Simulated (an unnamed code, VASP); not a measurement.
## One calculation of VO2, two programs

INCAR

```
  AGGAC = 1.0
  AGGAX = 1.0
  ALDAC = 0.0
  ALDAX = 1.0
  ALGO = Normal
  EDIFF = 1E-6
  ENCUT = 600
  GGA = B5
  GGA_COMPAT = F
  ISIF = 2
  ISMEAR = -1
  ISPIN = 2
  LASPH = T
  LCHARG = F
  LMAXMIX = 4
  LORBIT = 11
  LREAL = F
  LWAVE = F
  MAGMOM = 2 2 0 0 0 0
  NBANDS = 38
  NELM = 200
  PREC = Accurate
  SIGMA = 0.05
```

Contents of KPOINTS:

```
k-points
0
Gamma
  6 6 9
```

File POSCAR:

```
VO2
1.0
    4.5072020454      0.0000000000      0.0000000000
    0.0000000000      4.5072020454      0.0000000000
    0.0000000000      0.0000000000      3.0444500000
V O
2 4
Direct
    0.5000000000      0.5000000000      0.5000000000
    0.0000000000      0.0000000000      0.0000000000
    0.2003580000      0.7996420000      0.5000000000
    0.7996420000      0.2003580000      0.5000000000
    0.7003580000      0.7003580000      0.0000000000
    0.2996420000      0.2996420000      0.0000000000
```

File input.yaml:

```yaml
crystal:
  lattice:
    - [4.5072020454, 0.0, 0.0]
    - [0.0, 4.5072020454, 0.0]
    - [0.0, 0.0, 3.04445]
  atoms:
    - { symbol: V, position: [0.5, 0.5, 0.5], spin: 2.0 }
    - { symbol: V, position: [0.0, 0.0, 0.0], spin: 2.0 }
    - { symbol: O, position: [0.200358, 0.799642, 0.5] }
    - { symbol: O, position: [0.799642, 0.200358, 0.5] }
    - { symbol: O, position: [0.700358, 0.700358, 0.0] }
    - { symbol: O, position: [0.299642, 0.299642, 0.0] }
hamiltonian:
  xc: blyp
  pseudopotentials: { kind: paw }
magnetization:
  spin_polarized: true
kpoints:
  mp_grid: { grid: [6, 6, 9] }
  band_path:
    path:
      - [[0.0, 0.0, 0.0], [0.0, 0.5, 0.0], [0.5, 0.5, 0.0], [0.0, 0.0, 0.0], [0.0, 0.0, 0.5], [0.0, 0.5, 0.5], [0.5, 0.5, 0.5], [0.0, 0.0, 0.5]]
      - [[0.0, 0.5, 0.0], [0.0, 0.5, 0.5]]
      - [[0.5, 0.5, 0.0], [0.5, 0.5, 0.5]]
    npoints: 14
scf:
  occupations: { method: fermi_dirac, width: 0.05 }
  n_extra_bands: 15
output:
  forces: true
  stress: true
  eigenvalues: true
  fatbands: true
```

Alike in both runs: functional BLYP; k mesh 6 × 6 × 9; occupations fermi-dirac, width 0.05 eV; collinear spin.

|  | VASP | unnamed code |
| --- | --- | --- |
| version | VASP 6.6.1 | unnamed code |
| potentials or method | VASP PAW PBE potentials, release 64 (V_sv, O) | unnamed-code PAW |
| plane-wave cutoff (eV) | 600 | 420 |
| valence electrons in the cell | 50 | 50 |
| task | single point | band structure |

```csv
,VASP,unnamed code,unnamed code less VASP
gap on the k mesh at the Fermi level (eV),none,none,-
pressure (GPa),-2.0,-2.7,-0.68
"traceless stress, the component that is largest in VASP (GPa)",-10.90,-10.97,-0.068
rms of the force components (eV/Å),0.101,0.095,-0.0068
net moment per atom (μB),0.33,0.33,0.000
size of the moment on the site where the two differ most (μB),1.07,0.86,-0.213
```

VASP's potentials were made for PBE, not for BLYP. Site moments also hang on the region over which each program counts them. Atom by atom the forces differ by 0.007 eV/Å (rms over components). A gap of «none» marks a metal or a gap that the smearing closes.

Time and hardware:

- unnamed code: 43 s of wall time on 2 threads of an Intel Xeon at 2.5 GHz (Skylake/Cascade Lake), started by `dft run input.yaml --threads 2 --pin off --max-ram 5632MiB --backend cpu --events-out ev --progress --plain --runs-dir out`.

Each time is that of a single run on a host shared with other jobs, which can slow it. A time includes anything else that the run computed. The unnamed code was a development build. These times show the scale of the cost.
